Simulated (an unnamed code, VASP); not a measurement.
# Two plane-wave programs on InH3

File INCAR:

```
  PREC = Accurate
  ENCUT = 600
  EDIFF = 1E-7
  ISMEAR = 0
  SIGMA = 0.1
  LREAL = F
  LASPH = T
  NELM = 60
  ALGO = Normal
  ISIF = 3
  LWAVE = F
  LCHARG = F
  GGA = PE
  IBRION = 2
  NSW = 90
  EDIFFG = -0.04
```

KPOINTS

```
Automatic mesh
0
Gamma
  6 6 4
```

POSCAR

```
InH3
1.0
    3.5143807100      0.0000000000      0.0000000000
   -1.7571903600      3.0435429800      0.0000000000
    0.0000000000      0.0000000000      5.4296460200
In H
1 3
Direct
    0.0000000000      0.0000000000      0.0000000000
    0.5000000000      0.0000000000      0.5000000000
    0.0000000000      0.5000000000      0.5000000000
    0.5000000000      0.5000000000      0.5000000000
```

Input for the unnamed code:

```yaml
crystal:
  lattice:
    - [3.51438071, 0.0, 0.0]
    - [-1.75719036, 3.04354298, 0.0]
    - [0.0, 0.0, 5.42964602]
  atoms:
    - { symbol: In, position: [0.0, 0.0, 0.0] }
    - { symbol: H, position: [0.5, 0.0, 0.5] }
    - { symbol: H, position: [0.0, 0.5, 0.5] }
    - { symbol: H, position: [0.5, 0.5, 0.5] }
basis:
  ecutwfc: 420
kpoints:
  mp_grid: { grid: [6, 6, 4] }
hamiltonian:
  xc: pbe
scf:
  occupations: { method: gaussian, width: 0.1 }
  lower_state_search: "off"
output:
  forces: true
  stress: true
  eigenvalues: true
relax:
  adjacent_minimum: "off"
  f_tol: 0.04
  max_steps: 70
  cell: { stress_tol: 0.4 }
```

Alike in both runs: task relaxation of cell and atoms; functional PBE; k mesh 6 × 6 × 4; occupations gaussian, width 0.1 eV; no spin polarisation.

|  | VASP | unnamed code |
| --- | --- | --- |
| version | VASP 6.6.1 | unnamed code |
| potentials or method | VASP PAW PBE potentials, release 64 (In_d, H), cutoff 600 eV | scalar-relativistic, plane waves, PAW |
| valence electrons in the cell | 16 | 16 |

The unnamed code gave:

```
gap on the k mesh at the Fermi level, each at its own relaxed structure (eV) : none
relaxed volume (Å³/atom)                                                     : 9.77
relaxed cell length with the largest relative difference (Å)                 : 5.314
```

Problem. What did VASP give for the same quantities?

Solution. gap on the k mesh at the Fermi level, each at its own relaxed structure (eV): none; relaxed volume (Å³/atom): 9.65; relaxed cell length with the largest relative difference (Å): 5.260.

A gap of «none» marks a metal or a gap that the smearing closes.

Noted on VASP's run: the volume moved by over 15 %.

Time and hardware:

|  | unnamed code | VASP |
| --- | --- | --- |
| wall time | 19 s | not given |
| run on | 1 thread | 1 core |
| processor | Arm Neoverse N1 | Intel Xeon 6975P-C (Granite Rapids) |
| launch command | `dft run input.yaml --threads 1 --pin off --max-ram 2048MiB --backend cpu --events-out ev --progress --plain --runs-dir out` | `mpirun -np 1 vasp_std > vasp.out` |

Each run was timed once on a shared host, so it is rough. The unnamed code's time covers its whole relaxation, of 9 steps. The unnamed code was a development build. These times show the scale of the cost.
